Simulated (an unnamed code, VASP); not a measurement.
**One calculation of WSe2, two programs**

```
CELL_PARAMETERS angstrom
3.28200 0.00000 0.00000
-1.64100 2.84230 0.00000
0.00000 0.00000 30.50000
ATOMIC_POSITIONS crystal
Se 0.66667 0.33333 0.29531
Se 0.66667 0.33333 0.40469
W 0.33333 0.66667 0.35000
```

Alike in both runs: functional PBEsol; k mesh 12 × 12 × 1; occupations gaussian, width 0.02 eV; no spin polarisation.

The unnamed code relaxed the structure, and its values are those at the end. VASP's run is a single point on that final structure, the one shown.

|  | VASP | unnamed code |
| --- | --- | --- |
| version | VASP 6.6.1 | unnamed code |
| potentials or method | VASP PAW PBE potentials, release 64 (Se, W_sv) | scalar-relativistic, plane waves, PAW |
| plane-wave cutoff (eV) | 520 | 420 |
| valence electrons in the cell | 26 | 46 |

VASP gave:

| Quantity | Value |
| --- | --- |
| gap on the k mesh at the Fermi level (eV) | 1.64 |
| least direct gap on the mesh (eV) | 1.64 |
| rms of the force components (eV/Å) | 0.029 |

**Question.** Which values does the unnamed code return?

**Answer.** gap on the k mesh at the Fermi level (eV): 1.64; least direct gap on the mesh (eV): 1.64; rms of the force components (eV/Å): 0.000.

VASP's potentials were made for PBE, not for PBEsol. With one functional, cell and mesh, what is left measures potentials, basis and numerics. VASP's potentials hold 26 valence electrons a cell and the unnamed code's 46, so a difference there can come from the potentials and not from the codes. The unnamed code's warnings: slab cell height set, xc potential rough in thin density.

Spin-orbit coupling is off throughout.

Run times:

|  | unnamed code | VASP |
| --- | --- | --- |
| wall time | 15 s | not given |
| run on | 4 threads | 1 core |
| processor | Intel Xeon Platinum 8259CL (Skylake/Cascade Lake) | Intel Xeon Platinum 8275CL (Skylake/Cascade Lake) |
| launch command | `dft run input.yaml --threads 4 --pin off --max-ram 14336MiB --backend cpu --events-out ev --progress --plain --runs-dir out` | `mpirun -np 1 vasp_std > vasp.out` |

Each time is that of a single run on a shared host, so it is rough. The unnamed code's time covers its whole relaxation, of 3 steps. The unnamed code was a development build.
